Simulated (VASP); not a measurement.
Set up this calculation in VASP 6.6.1, as the native input.

| Property | Result |
| --- | --- |
| Task | single point |
| Functional | PBEsol |
| Potentials or basis | VASP PAW PBE potentials, release 64 (Ga_d) |
| Cutoff | 520 eV |
| k mesh | 12 × 12 × 10 |
| Occupations | gaussian, width 0.1 eV |
| Spin | no spin polarisation |
| Dipole correction | no |
| Further INCAR settings | ALGO = Fast; EDIFF = 1e-06; NBANDS = 34 |

The structure of Ga lies in POSCAR:

```
Ga
1.0
    2.2354325003     -3.7968428702      0.0000000000
    2.2354325003      3.7968428702      0.0000000000
    0.0000000000      0.0000000000      4.4921754208
Ga
4
Direct
    0.8439926295      0.1560073705      0.0832062076
    0.6560073705      0.3439926295      0.5832062076
    0.1560073705      0.8439926295      0.9167937924
    0.3439926295      0.6560073705      0.4167937924
```

One way to write it, as run:

INCAR

```
SYSTEM = Ga
  PREC = Accurate
  ENCUT = 520
  EDIFF = 1E-6
  ISMEAR = 0
  SIGMA = 0.1
  LREAL = .False.
  LASPH = .True.
  NELM = 60
  ALGO = Fast
  ISIF = 2
  LWAVE = .False.
  LCHARG = .False.
  GGA = PS
  NBANDS = 34
```

KPOINTS

```
Automatic mesh
0
Gamma
  12 12 10
  0 0 0
```

Potentials or basis: VASP PAW PBE potentials, release 64 (Ga_d).

Command:

```sh
$ cat potpaw_PBE.64/Ga_d/POTCAR > POTCAR
$ mpirun -np 1 vasp_std > vasp.out
```

Results of the run:

```json
{
  "Pressure": "0.0 GPa",
  "Largest force": "0.006 eV/Å",
  "Band gap on the k mesh": "zero (bands 26 and 27 overlap by 1.38 eV)"
}
```

Caveat: the PAW data sets were made with another functional, which shifts forces and pressure a little.

Run time: 9.1 min on 1 thread of Intel Xeon 8481C, with other jobs on the host, peak memory 0.56 GiB.
